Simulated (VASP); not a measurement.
# GdN (Fm-3m) in VASP: single point with r2SCAN

Aim: the single point of GdN with r2SCAN.

Program: VASP 6.6.1. These are calculated values, not measurements. Logs are shortened: lines on timing, memory, paths and dates and some standing lists are left out, and cuts for length are marked.

### 1 The cell of the first run

It takes space group Fm-3m (No. 225, cubic). The conventional cell has a = 4.973 Å, b = 4.973 Å, c = 4.973 Å, α = 90.00°, β = 90.00°, γ = 90.00°. Within 3.3 Å of Gd (site symmetry m-3m) lie 6 N at 2.49 Å. N (site symmetry m-3m) has 6 Gd at 2.49 Å within 3.3 Å.

### 2 Single point, r2SCAN

The input, POSCAR:

```
GdN
1.0
    0.0000000000      2.4865533670      2.4865533670
    2.4865533670      0.0000000000      2.4865533670
    2.4865533670      2.4865533670      0.0000000000
Gd N
1 1
Direct
    0.5000000000      0.5000000000      0.5000000000
    0.0000000000      0.0000000000      0.0000000000
```

The input, INCAR.step1:

```
SYSTEM = GdN
  ALGO = All
  EDIFF = 1E-5
  ENCUT = 880
  GGA = PE
  GGA_COMPAT = .False.
  ISEARCH = 1
  ISMEAR = 0
  KPAR = 4
  LASPH = .True.
  LCHARG = .False.
  LMAXMIX = 6
  LREAL = .False.
  LWAVE = .True.
  NBANDS = 18
  NELM = 300
  PREC = Accurate
  SIGMA = 0.05
```

The input, INCAR.step2:

```
SYSTEM = GdN
  ALGO = All
  EDIFF = 1E-6
  ENCUT = 880
  GGA_COMPAT = .False.
  ISEARCH = 1
  ISIF = 2
  ISMEAR = 0
  ISTART = 1
  KPAR = 4
  LASPH = .True.
  LCHARG = .True.
  LMAXMIX = 6
  LMIXTAU = .True.
  LREAL = .False.
  LVHAR = .True.
  LWAVE = .False.
  METAGGA = R2SCAN
  NBANDS = 18
  NELM = 300
  PREC = Accurate
  SIGMA = 0.05
```

The input, KPOINTS:

```
k-points
0
Gamma
  12 12 12
  0 0 0
```

Potentials or basis: VASP PAW PBE potentials, release 64 (Gd, N).

Command:

```
$ cat potpaw_PBE.64/Gd/POTCAR potpaw_PBE.64/N/POTCAR > POTCAR
$ cp INCAR.step1 INCAR
$ mpirun -np 4 vasp_std > vasp.out
$ cp INCAR.step2 INCAR
$ mpirun -np 4 vasp_std > vasp.out
```

OUTCAR:

```text
SYSTEM = GdN
   EDIFF = 1E-6
   ENCUT = 880
   ISIF = 2
   ISMEAR = 0
   ISTART = 1
   LASPH = .True.
   LREAL = .False.
   METAGGA = R2SCAN
   NELM = 300
   PREC = Accurate

 ion  position               nearest neighbor table
   1  0.500  0.500  0.500-   2 2.49   2 2.49   2 2.49   2 2.49   2 2.49   2 2.49
   2  0.000  0.000  0.000-   1 2.49   1 2.49   1 2.49   1 2.49   1 2.49   1 2.49

  LATTYP: Found a face centered cubic cell.
 ALAT       =     4.9731067340

  Lattice vectors:

 A1 = (   0.0000000000,   2.4865533670,   2.4865533670)
 A2 = (   2.4865533670,   0.0000000000,   2.4865533670)
 A3 = (   2.4865533670,   2.4865533670,   0.0000000000)

Analysis of symmetry for initial positions (statically):
=====================================================================
 Subroutine PRICEL returns:
 Original cell was already a primitive cell.

 Routine SETGRP: Setting up the symmetry group for a
 face centered cubic supercell.

 Subroutine GETGRP returns: Found 48 space group operations
 (whereof 48 operations were pure point group operations)
 out of a pool of 48 trial point group operations.

The static configuration has the point symmetry O_h .

Analysis of symmetry for dynamics (positions and initial velocities):
=====================================================================
 Subroutine PRICEL returns:
 Original cell was already a primitive cell.

 Routine SETGRP: Setting up the symmetry group for a
 face centered cubic supercell.

 Subroutine GETGRP returns: Found 48 space group operations
 (whereof 48 operations were pure point group operations)
 out of a pool of 48 trial point group operations.

The dynamic configuration has the point symmetry O_h .

 Subroutine INISYM returns: Found 48 space group operations
 (whereof 48 operations are pure point group operations),
 and found     1 'primitive' translations

----------------------------------------------------------------------------------------

                                     Primitive cell

  volume of cell :      30.7485

  direct lattice vectors                    reciprocal lattice vectors
     0.000000000  2.486553367  2.486553367    -0.201081548  0.201081548  0.201081548
     2.486553367  0.000000000  2.486553367     0.201081548 -0.201081548  0.201081548
     2.486553367  2.486553367  0.000000000     0.201081548  0.201081548 -0.201081548

  length of vectors
     3.516517495  3.516517495  3.516517495     0.348283457  0.348283457  0.348283457

  position of ions in fractional coordinates (direct lattice)
     0.500000000  0.500000000  0.500000000
     0.000000000  0.000000000  0.000000000

  ion indices of the primitive-cell ions
   primitive index   ion index
                 1           1
                 2           2

----------------------------------------------------------------------------------------

 KPOINTS: k-points

Automatic generation of k-mesh.
 Grid dimensions read from file:
 generate k-points for:   12   12   12

 Generating k-lattice:

  Cartesian coordinates                     Fractional coordinates (reciprocal lattice)
    -0.016756796  0.016756796  0.016756796     0.083333333  0.000000000  0.000000000
     0.016756796 -0.016756796  0.016756796     0.000000000  0.083333333  0.000000000
     0.016756796  0.016756796 -0.016756796     0.000000000  0.000000000  0.083333333

  Length of vectors
     0.029023621  0.029023621  0.029023621

  Shift w.r.t. Gamma in fractional coordinates (k-lattice)
     0.000000000  0.000000000  0.000000000

 Subroutine IBZKPT returns following result:
 ===========================================

 Found     72 irreducible k-points:

 Following reciprocal coordinates:
            Coordinates               Weight
  0.000000  0.000000  0.000000      1.000000
  0.083333  0.000000  0.000000      8.000000
  0.166667  0.000000  0.000000      8.000000
  0.250000  0.000000  0.000000      8.000000
  0.333333  0.000000  0.000000      8.000000
  0.416667  0.000000  0.000000      8.000000
[... 16 lines left out ...]
  0.500000  0.166667  0.000000     24.000000
 -0.416667  0.166667  0.000000     24.000000
 [... further k-points ...]
   k-points           NKPTS =     72   k-points in BZ     NKDIM =     72   number of bands    NBANDS=     18
   number of dos      NEDOS =    301   number of ions     NIONS =      2
   total plane-waves  NPLWV =  46656
   dimension x,y,z NGX =    36 NGY =   36 NGZ =   36
   dimension x,y,z NGXF=    72 NGYF=   72 NGZF=   72
   ions per type =               1   1
   NGX,Y,Z   is equivalent  to a cutoff of  17.02, 17.02, 17.02 a.u.
   NGXF,Y,Z  is equivalent  to a cutoff of  34.04, 34.04, 34.04 a.u.
 SYSTEM =  GdN
   PREC   = accura    normal or accurate (medium, high low for compatibility)
   ISTART =      1    job   : 0-new  1-cont  2-samecut
   ICHARG =      0    charge: 1-file 2-atom 10-const
   ISPIN  =      1    spin polarized calculation?
   LNONCOLLINEAR =      F non collinear calculations
   LSORBIT =      F    spin-orbit coupling
   LASPH  =      T    aspherical Exc in radial PAW
   ENCUT  =  880.0 eV  64.68 Ry    8.04 a.u.   8.51  8.51  8.51*2*pi/ulx,y,z
   NELM   =    300;   NELMIN=  2; NELMDL=  0     # of ELM steps
   EDIFF  = 0.1E-05   stopping-criterion for ELM
   LREAL  =      F    real-space projection
   EDIFFG = 0.1E-04   stopping-criterion for IOM
   NSW    =      0    number of steps for IOM
   IBRION =     -1    ionic relax: 0-MD 1-quasi-New 2-CG
   NFREE  =      0    steps in history (QN), initial steepest desc. (CG)
   ISIF   =      2    stress and relaxation
   ISYM   =      2    0-nonsym 1-usesym 2-fastsym
   POTIM  = 0.5000    time-step for ionic-motion
   TEBEG  =    0.0;   TEEND  =   0.0 temperature during run
   PSTRESS=    0.0 pullay stress
   NELECT =      23.0000    total number of electrons
   NUPDOWN=      -1.0000    fix difference up-down
   EMIN   =  10.00;   EMAX   =-10.00  energy-range for DOS
   EFERMI =   0.00;   METHOD = LEGACY
   ISMEAR =     0;   SIGMA  =   0.05  broadening in eV -4-tet -1-fermi 0-gaus
   EFERMI_NEDOS =   21; number of points for ismear=-14 and -15
   IALGO  =     58    algorithm
   IMIX   =      4    mixing-type and parameters
     AMIX     =   0.40;   BMIX     =  1.00
     AMIX_MAG =   1.60;   BMIX_MAG =  1.00
  volume/ion in A,a.u.               =      15.37       103.75
  Fermi-wavevector in a.u.,A,eV,Ry     =   1.486083  2.808289 30.047677  2.208442
  Thomas-Fermi vector in A             =   2.599414
   LORBIT       =      0    0 simple, 1 ext, 2 COOP (PROOUT), +10 PAW based schemes
   METAGGA = R2SCAN    functional components
   LHFCALC =     F    Hartree Fock is set to
   AEXX    =    0.0000 exact exchange contribution
   IVDW    =     0    specifies the selected vdW correction
   LEPSILON=     F    determine dielectric tensor
   LRPA    =     F    only Hartree local field effects (RPA)
 non-spin polarized calculation
 Gauss-broadening in eV      SIGMA  =   0.05
  energy-cutoff  :      880.00
  volume of cell :       30.75
 maximum number of plane-waves:      1853
 NGX is ok and might be reduce to    36

 number of electron      23.0000003 magnetization

 Free energy of the ion-electron system (eV)
  ---------------------------------------------------
  ext. energy  EPLUGINS =         0.00000000
  ---------------------------------------------------
  free energy    TOTEN  =       -44.71474703 eV

  energy without entropy =      -44.68328155  energy(sigma->0) =      -44.69901429

 E-fermi :   4.1649     XC(G=0): -12.3407

 val. band max:        4.1634183246   @ k =   0.5000   0.3333   0.0000
 cond. band min:       4.1638161860   @ k =  -0.4167   0.5000   0.0833
 fundamental gap:      0.0003978613
 Fermi energy:         4.1648760374

 k-point     1 :       0.0000    0.0000    0.0000
  band No.  band energies     occupation
      1     -39.4112      2.00000
      2     -16.3177      2.00000
      3     -16.3169      2.00000
      4     -16.3168      2.00000
      5     -10.2245      2.00000
      6       2.3788      2.00000
[... 10 lines left out ...]
     17       7.1889      0.00000
     18       7.3740      0.00000

 k-point     2 :       0.0833    0.0000    0.0000
  band No.  band energies     occupation
      1     -39.4036      2.00000
      2     -16.4367      2.00000
      3     -16.3239      2.00000
      4     -16.3233      2.00000
      5     -10.0813      2.00000
      6       2.1614      2.00000
[... 10 lines left out ...]
     17       7.3493      0.00000
     18       7.8194      0.00000

 k-point     3 :       0.1667    0.0000    0.0000
  band No.  band energies     occupation
      1     -39.3829      2.00000
      2     -16.7402      2.00000
      3     -16.3414      2.00000
      4     -16.3408      2.00000
      5      -9.7109      2.00000
      6       1.5769      2.00000
[... 10 lines left out ...]
     17       7.9288      0.00000
     18       7.9983      0.00000

 k-point     4 :       0.2500    0.0000    0.0000
  band No.  band energies     occupation
      1     -39.3544      2.00000
      2     -17.1127      2.00000
      3     -16.3651      2.00000
      4     -16.3645      2.00000
      5      -9.2414      2.00000
      6       0.8262      2.00000
[... 375 lines left out ...]
      4     -16.5016      2.00000
      5      -8.9517      2.00000
      6       0.3674      2.00000
[... 10 lines left out ...]
     17      10.5416      0.00000
     18      11.3106      0.00000

 k-point    23 :       0.5000    0.1667    0.0000
  band No.  band energies     occupation
      1     -39.2879      2.00000
      2     -17.5770      2.00000
      3     -16.5984      2.00000
      4     -16.4891      2.00000
      5      -8.7769      2.00000
      6       0.1579      2.00000
[... 10 lines left out ...]
     17      10.2395      0.00000
     18      11.1933      0.00000

 k-point    24 :      -0.4167    0.1667    0.0000
  band No.  band energies     occupation
      1     -39.2860      2.00000
      2     -17.5965      2.00000
      3     -16.6426      2.00000
      4     -16.4569      2.00000
      5      -8.7036      2.00000
      6       0.0143      2.00000
[... 10 lines left out ...]
     17       9.5424      0.00000
     18      10.8042      0.00000

 [... further k-points ...]

------------------------ aborting loop because EDIFF is reached ----------------------------------------

  FORCE on cell =-STRESS in cart. coord.  units (eV):
  Direction    XX          YY          ZZ          XY          YZ          ZX
  --------------------------------------------------------------------------------------
  -------------------------------------------------------------------------------------
  Total       -0.9026343     -0.9026343     -0.9026343      0.0000000      0.0000000      0.0000000
  in kB      -47.0326105    -47.0326105    -47.0326105      0.0000000      0.0000000      0.0000000
  external PRESSURE =     -47.0326105 kB  Pullay stress =       0.0000000 kB

 VOLUME and BASIS-vectors are now :
 -----------------------------------------------------------------------------
  energy-cutoff  :      880.00
  volume of cell :       30.75
      direct lattice vectors                 reciprocal lattice vectors
     0.000000000  2.486553367  2.486553367    -0.201081548  0.201081548  0.201081548
     2.486553367  0.000000000  2.486553367     0.201081548 -0.201081548  0.201081548
     2.486553367  2.486553367  0.000000000     0.201081548  0.201081548 -0.201081548

 POSITION                                       TOTAL-FORCE (eV/Angst)
 -----------------------------------------------------------------------------------
      2.48655      2.48655      2.48655        -0.000000     -0.000000      0.000000
      0.00000      0.00000      0.00000         0.000000      0.000000     -0.000000
 -----------------------------------------------------------------------------------
    total drift:                                0.000000      0.000000      0.000000

  FREE ENERGIE OF THE ION-ELECTRON SYSTEM (eV)
  ---------------------------------------------------
  free  energy   TOTEN  =       -44.7147470286 eV

  energy  without entropy=      -44.6832819634  energy(sigma->0) =      -44.69901450
```

Wall time 11 min (4 MPI ranks of AMD EPYC 7R43 (Zen 3), shared host); peak memory 0.34 GiB.

What came out:

- Free energy: -44.7147 eV
- Pressure: -4.7 GPa
- Band gap on the k mesh: zero (an odd number of electrons rules out a gap without spin polarisation)

Caveat: the cell stands under tension; the PAW data sets were made with another functional, which shifts forces and pressure a little; spin-orbit coupling is left out, which moves the levels of the heavy elements; an odd number of electrons without spin polarisation forces a metal; a magnetic or distorted state may lie lower; the run has no spin polarisation; semilocal functionals describe open f shells poorly, which spoils levels, moments and volumes. With open d or f shells a metallic result of r2SCAN can be an artefact of self-interaction; +U or a hybrid may open a gap.
